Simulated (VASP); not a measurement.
# SiC (F-43m) in VASP: settings compared

SiC is run at these levels: LDA, PBE, r2SCAN; tasks: single point.

Program: VASP 6.6.1. These are calculated values, not measurements. Logs are shortened: lines on timing, memory, paths and dates and some standing lists are left out, and cuts for length are marked.

### 1 The cell of the first run

Symmetry: F-43m, No. 216, cubic system. The conventional cell has a = 4.380 Å, b = 4.380 Å, c = 4.380 Å, α = 90.00°, β = 90.00°, γ = 90.00°. Within 2.5 Å of Si (site symmetry -43m) lie 4 C at 1.90 Å. Within 2.5 Å of C (site symmetry -43m) lie 4 Si at 1.90 Å.

### 2 Single point, LDA

INCAR

```
SYSTEM = SiC
PREC     = Accurate       ! precision mode
ENCUT    = 600            ! plane-wave cutoff, eV
EDIFF    = 1E-6           ! SCF threshold, eV
ISMEAR   = -1             ! smearing method
SIGMA    = 0.01           ! smearing width, eV
LREAL    = Auto         
LASPH    = .TRUE.         ! aspherical terms in the spheres
NELM     = 120            ! most SCF steps
ALGO     = Normal         ! electronic algorithm
ISIF     = 2              ! what is computed and relaxed
LWAVE    = .FALSE.        ! write WAVECAR
LCHARG   = .TRUE.         ! write CHGCAR
GGA      = CA             ! functional
LELF     = .TRUE.         ! ELF
LVHAR    = .TRUE.       
NBANDS   = 86             ! bands
GGA_COMPAT= .FALSE.
```

KPOINTS

```
Automatic mesh
0
Gamma
  1 1 1
  0.25 0.25 0.25
```

POSCAR

```
SiC
1.0
   -4.3797238600      4.3797238600     -4.3797238600
    4.3797238600      4.3797238600      4.3797238600
    4.3797238600     -4.3797238600     -4.3797238600
Si C
16 16
Direct
    0.0000000000      0.0000000000      0.7500000000
    0.0000000000      0.2500000000      0.5000000000
    0.0000000000      0.5000000000      0.2500000000
    0.0000000000      0.7500000000      0.0000000000
    0.2500000000      0.0000000000      0.5000000000
    0.2500000000      0.2500000000      0.2500000000
    0.2500000000      0.5000000000      0.0000000000
    0.2500000000      0.7500000000      0.7500000000
    0.5000000000      0.0000000000      0.2500000000
    0.5000000000      0.2500000000      0.0000000000
    0.5000000000      0.5000000000      0.7500000000
    0.5000000000      0.7500000000      0.5000000000
    0.7500000000      0.0000000000      0.0000000000
    0.7500000000      0.2500000000      0.7500000000
    0.7500000000      0.5000000000      0.5000000000
    0.7500000000      0.7500000000      0.2500000000
    0.0000000000      0.0000000000      0.0000000000
    0.0000000000      0.2500000000      0.7500000000
    0.0000000000      0.5000000000      0.5000000000
    0.0000000000      0.7500000000      0.2500000000
    0.2500000000      0.0000000000      0.7500000000
    0.2500000000      0.2500000000      0.5000000000
    0.2500000000      0.5000000000      0.2500000000
    0.2500000000      0.7500000000      0.0000000000
    0.5000000000      0.0000000000      0.5000000000
    0.5000000000      0.2500000000      0.2500000000
    0.5000000000      0.5000000000      0.0000000000
    0.5000000000      0.7500000000      0.7500000000
    0.7500000000      0.0000000000      0.2500000000
    0.7500000000      0.2500000000      0.0000000000
    0.7500000000      0.5000000000      0.7500000000
    0.7500000000      0.7500000000      0.5000000000
```

Potentials or basis: VASP PAW LDA potentials, release 64 (Si, C).

On the command line:

```
> cat potpaw_LDA.64/Si/POTCAR potpaw_LDA.64/C/POTCAR > POTCAR
> mpirun -np 1 vasp_std > vasp.out
```

OUTCAR:

```text
SYSTEM = SiC
   PREC = Accurate
   ENCUT = 600
   EDIFF = 1E-6
   ISMEAR = -1
   LREAL = Auto
   LASPH = .TRUE.
   NELM = 120
   ISIF = 2
   GGA = CA

 ion  position               nearest neighbor table
   1  0.000  0.000  0.750-  17 1.90  18 1.90  21 1.90  32 1.90   7 3.10   8 3.10  10 3.10  13 3.10
                            14 3.10   2 3.10   4 3.10   5 3.10   6 3.10  16 3.10  15 3.10  12 3.10
   2  0.000  0.250  0.500-  18 1.90  19 1.90  22 1.90  29 1.90   7 3.10   8 3.10  11 3.10  14 3.10
                            15 3.10   1 3.10   3 3.10   5 3.10   6 3.10  13 3.10  16 3.10   9 3.10
   3  0.000  0.500  0.250-  19 1.90  20 1.90  23 1.90  30 1.90   7 3.10   8 3.10  12 3.10  15 3.10
                            16 3.10   2 3.10   4 3.10   5 3.10   6 3.10  14 3.10  13 3.10  10 3.10
   4  0.000  0.750  0.000-  17 1.90  20 1.90  24 1.90  31 1.90   7 3.10   8 3.10   9 3.10  13 3.10
                            16 3.10   1 3.10   3 3.10   5 3.10   6 3.10  15 3.10  14 3.10  11 3.10
   5  0.250  0.000  0.500-  20 1.90  21 1.90  22 1.90  25 1.90   9 3.10  10 3.10  11 3.10  12 3.10
                            14 3.10   1 3.10   2 3.10   6 3.10   8 3.10   4 3.10   3 3.10  16 3.10
   6  0.250  0.250  0.250-  17 1.90  22 1.90  23 1.90  26 1.90   9 3.10  10 3.10  11 3.10  12 3.10
                            15 3.10   2 3.10   3 3.10   5 3.10   7 3.10   1 3.10   4 3.10  13 3.10
   7  0.250  0.500  0.000-  18 1.90  23 1.90  24 1.90  27 1.90   9 3.10  10 3.10  11 3.10  12 3.10
                            16 3.10   3 3.10   4 3.10   6 3.10   8 3.10   2 3.10   1 3.10  14 3.10
   8  0.250  0.750  0.750-  19 1.90  21 1.90  24 1.90  28 1.90   9 3.10  10 3.10  11 3.10  12 3.10
                            13 3.10   1 3.10   4 3.10   5 3.10   7 3.10   3 3.10   2 3.10  15 3.10
   9  0.500  0.000  0.250-  24 1.90  25 1.90  26 1.90  29 1.90  12 3.10  13 3.10  14 3.10  15 3.10
[... 17 lines left out ...]
  19  0.000  0.500  0.500-   2 1.90   3 1.90   8 1.90  15 1.90
  20  0.000  0.750  0.250-   3 1.90   4 1.90   5 1.90  16 1.90
  21  0.250  0.000  0.750-   1 1.90   5 1.90   8 1.90  10 1.90
  22  0.250  0.250  0.500-   2 1.90   5 1.90   6 1.90  11 1.90
[... 8 lines left out ...]
  31  0.750  0.500  0.750-   4 1.90  11 1.90  14 1.90  15 1.90
  32  0.750  0.750  0.500-   1 1.90  12 1.90  15 1.90  16 1.90

  LATTYP: Found a body centered cubic cell.
 ALAT       =     8.7594477200

  Lattice vectors:

 A1 = (  -4.3797238600,   4.3797238600,  -4.3797238600)
 A2 = (   4.3797238600,   4.3797238600,   4.3797238600)
 A3 = (   4.3797238600,  -4.3797238600,  -4.3797238600)

Analysis of symmetry for initial positions (statically):
=====================================================================
 Subroutine PRICEL returns following result:

  LATTYP: Found a face centered cubic cell.
 ALAT       =     4.3797238600

  Lattice vectors:

 A1 = (   2.1898619300,   0.0000000000,   2.1898619300)
 A2 = (  -0.0000000000,  -2.1898619300,   2.1898619300)
 A3 = (   2.1898619300,  -2.1898619300,  -0.0000000000)

  16 primitive cells build up your supercell.

 Routine SETGRP: Setting up the symmetry group for a
 body centered cubic supercell.

 Subroutine GETGRP returns: Found 24 space group operations
 (whereof 24 operations were pure point group operations)
 out of a pool of 48 trial point group operations.

The static configuration has the point symmetry T_d .

Analysis of symmetry for dynamics (positions and initial velocities):
=====================================================================
 Subroutine PRICEL returns following result:

  LATTYP: Found a face centered cubic cell.
 ALAT       =     4.3797238600

  Lattice vectors:

 A1 = (   2.1898619300,   0.0000000000,   2.1898619300)
 A2 = (  -0.0000000000,  -2.1898619300,   2.1898619300)
 A3 = (   2.1898619300,  -2.1898619300,  -0.0000000000)

  16 primitive cells build up your supercell.

 Routine SETGRP: Setting up the symmetry group for a
 body centered cubic supercell.

 Subroutine GETGRP returns: Found 24 space group operations
 (whereof 24 operations were pure point group operations)
 out of a pool of 48 trial point group operations.

The dynamic configuration has the point symmetry T_d .

 Subroutine INISYM returns: Found 24 space group operations
 (whereof 24 operations are pure point group operations),
 and found    16 'primitive' translations

----------------------------------------------------------------------------------------

                                     Primitive cell

  volume of cell :      21.0029

  direct lattice vectors                    reciprocal lattice vectors
     2.189861930  0.000000000  2.189861930     0.228324897  0.228324897  0.228324897
    -0.000000000 -2.189861930  2.189861930    -0.228324897 -0.228324897  0.228324897
     2.189861930 -2.189861930 -0.000000000     0.228324897 -0.228324897 -0.228324897

  length of vectors
     3.096932441  3.096932441  3.096932441     0.395470323  0.395470323  0.395470323

  position of ions in fractional coordinates (direct lattice)
     0.250000000  0.250000000  0.250000000
     0.000000000  0.000000000  0.000000000

  ion indices of the primitive-cell ions
   primitive index   ion index
                 1           1
                 2          17

----------------------------------------------------------------------------------------

 KPOINTS: Automatic mesh

Automatic generation of k-mesh.
 Grid dimensions read from file:
 generate k-points for:    1    1    1

 Generating k-lattice:

  Cartesian coordinates                     Fractional coordinates (reciprocal lattice)
     0.000000000  0.114162449 -0.114162449     1.000000000  0.000000000  0.000000000
     0.114162449  0.114162449  0.000000000     0.000000000  1.000000000  0.000000000
     0.114162449  0.000000000 -0.114162449     0.000000000  0.000000000  1.000000000

  Length of vectors
     0.161450083  0.161450083  0.161450083

  Shift w.r.t. Gamma in fractional coordinates (k-lattice)
     0.250000000  0.250000000  0.250000000

 Subroutine IBZKPT returns following result:
 ===========================================

 Found      1 irreducible k-points:

 Following reciprocal coordinates:
            Coordinates               Weight
  0.250000  0.250000  0.250000      2.000000
   k-points           NKPTS =      1   k-points in BZ     NKDIM =      1   number of bands    NBANDS=     86
   number of dos      NEDOS =    301   number of ions     NIONS =     32
   total plane-waves  NPLWV = 262144
   dimension x,y,z NGX =    64 NGY =   64 NGZ =   64
   dimension x,y,z NGXF=   128 NGYF=  128 NGZF=  128
   ions per type =              16  16
   NGX,Y,Z   is equivalent  to a cutoff of  14.03, 14.03, 14.03 a.u.
   NGXF,Y,Z  is equivalent  to a cutoff of  28.05, 28.05, 28.05 a.u.
 SYSTEM =  SiC
   PREC   = accura    normal or accurate (medium, high low for compatibility)
   ISTART =      0    job   : 0-new  1-cont  2-samecut
   ICHARG =      2    charge: 1-file 2-atom 10-const
   ISPIN  =      1    spin polarized calculation?
   LNONCOLLINEAR =      F non collinear calculations
   LSORBIT =      F    spin-orbit coupling
   LASPH  =      T    aspherical Exc in radial PAW
   ENCUT  =  600.0 eV  44.10 Ry    6.64 a.u.  15.15 15.15 15.15*2*pi/ulx,y,z
   NELM   =    120;   NELMIN=  2; NELMDL= -5     # of ELM steps
   EDIFF  = 0.1E-05   stopping-criterion for ELM
   LREAL  =      T    real-space projection
   EDIFFG = 0.1E-04   stopping-criterion for IOM
   NSW    =      0    number of steps for IOM
   IBRION =     -1    ionic relax: 0-MD 1-quasi-New 2-CG
   NFREE  =      0    steps in history (QN), initial steepest desc. (CG)
   ISIF   =      2    stress and relaxation
   ISYM   =      2    0-nonsym 1-usesym 2-fastsym
   POTIM  = 0.5000    time-step for ionic-motion
   TEBEG  =    0.0;   TEEND  =   0.0 temperature during run
   PSTRESS=    0.0 pullay stress
   NELECT =     128.0000    total number of electrons
   NUPDOWN=      -1.0000    fix difference up-down
   EMIN   =  10.00;   EMAX   =-10.00  energy-range for DOS
   EFERMI =   0.00;   METHOD = LEGACY
   ISMEAR =    -1;   SIGMA  =   0.01  broadening in eV -4-tet -1-fermi 0-gaus
   EFERMI_NEDOS =   21; number of points for ismear=-14 and -15
   IALGO  =     38    algorithm
   IMIX   =      4    mixing-type and parameters
     AMIX     =   0.40;   BMIX     =  1.00
     AMIX_MAG =   1.60;   BMIX_MAG =  1.00
  volume/ion in A,a.u.               =      10.50        70.87
  Fermi-wavevector in a.u.,A,eV,Ry     =   1.186710  2.242558 19.160835  1.408282
  Thomas-Fermi vector in A             =   2.322877
   LORBIT       =      0    0 simple, 1 ext, 2 COOP (PROOUT), +10 PAW based schemes
   GGA     = CA    functional components
   LHFCALC =     F    Hartree Fock is set to
   AEXX    =    0.0000 exact exchange contribution
   IVDW    =     0    specifies the selected vdW correction
   LEPSILON=     F    determine dielectric tensor
   LRPA    =     F    only Hartree local field effects (RPA)
 non-spin polarized calculation
  energy-cutoff  :      600.00
  volume of cell :      336.05
 maximum number of plane-waves:     11200
 NGX is ok and might be reduce to    60

 number of electron     128.0000004 magnetization

 Free energy of the ion-electron system (eV)
  ---------------------------------------------------
  ext. energy  EPLUGINS =         0.00000000
  ---------------------------------------------------
  free energy    TOTEN  =      -264.10323338 eV

  energy without entropy =     -264.10323338  energy(sigma->0) =     -264.10323338

 E-fermi :   7.6696     XC(G=0): -11.4832

 val. band max:        7.3349164888   @ k =   0.2500   0.2500   0.2500
 cond. band min:      11.5266999385   @ k =   0.2500   0.2500   0.2500
 fundamental gap:      4.1917834497
 Fermi energy:         7.6696223624

 k-point     1 :       0.2500    0.2500    0.2500
  band No.  band energies     occupation
      1      -6.0915      2.00000
      2      -6.0915      2.00000
      3      -6.0915      2.00000
      4      -6.0915      2.00000
      5      -3.3302      2.00000
      6      -3.3302      2.00000
[... 68 lines left out ...]
     75      11.5267      0.00000
     76      11.5267      0.00000
 [bands above 76 left out]

------------------------ aborting loop because EDIFF is reached ----------------------------------------

  FORCE on cell =-STRESS in cart. coord.  units (eV):
  Direction    XX          YY          ZZ          XY          YZ          ZX
  --------------------------------------------------------------------------------------
  -------------------------------------------------------------------------------------
  Total      -14.2557354    -14.2557354    -14.2557354      0.0000000     -0.0000000      0.0000000
  in kB      -67.9673018    -67.9673018    -67.9673018      0.0000000     -0.0000000      0.0000000
  external PRESSURE =     -67.9673018 kB  Pullay stress =       0.0000000 kB

 VOLUME and BASIS-vectors are now :
 -----------------------------------------------------------------------------
  energy-cutoff  :      600.00
  volume of cell :      336.05
      direct lattice vectors                 reciprocal lattice vectors
    -4.379723860  4.379723860 -4.379723860     0.000000000  0.114162449 -0.114162449
     4.379723860  4.379723860  4.379723860     0.114162449  0.114162449  0.000000000
     4.379723860 -4.379723860 -4.379723860     0.114162449  0.000000000 -0.114162449

 POSITION                                       TOTAL-FORCE (eV/Angst)
 -----------------------------------------------------------------------------------
      3.28479     -3.28479     -3.28479        -0.000000     -0.000000      0.000000
      3.28479     -1.09493     -1.09493        -0.000000     -0.000000     -0.000000
      3.28479      1.09493      1.09493        -0.000000     -0.000000      0.000000
      3.28479      3.28479      3.28479        -0.000000     -0.000000      0.000000
      1.09493     -1.09493     -3.28479        -0.000000      0.000000     -0.000000
      1.09493      1.09493     -1.09493        -0.000000     -0.000000      0.000000
[... 24 lines left out ...]
      2.18986      2.18986     -4.37972         0.000000     -0.000000     -0.000000
      2.18986      4.37972     -2.18986         0.000000      0.000000     -0.000000
 -----------------------------------------------------------------------------------
    total drift:                               -0.000002     -0.000002      0.000002

  FREE ENERGIE OF THE ION-ELECTRON SYSTEM (eV)
  ---------------------------------------------------
  free  energy   TOTEN  =      -264.1032333817 eV

  energy  without entropy=     -264.1032333817  energy(sigma->0) =     -264.10323338
```

Run time: 86 s. Hardware: 1 thread of Intel Xeon (Emerald Rapids), shared host; peak memory 0.41 GiB.

Results:

| Item | Value |
| --- | --- |
| Free energy | -264.1032 eV |
| Pressure | -6.8 GPa |
| Band gap on the k mesh | 4.19 eV |

Caveat: the k points lie up to 1.01 Å⁻¹ apart; a shifted mesh leaves out Γ, where band edges can lie.

(Continued in part 2 of 2.)
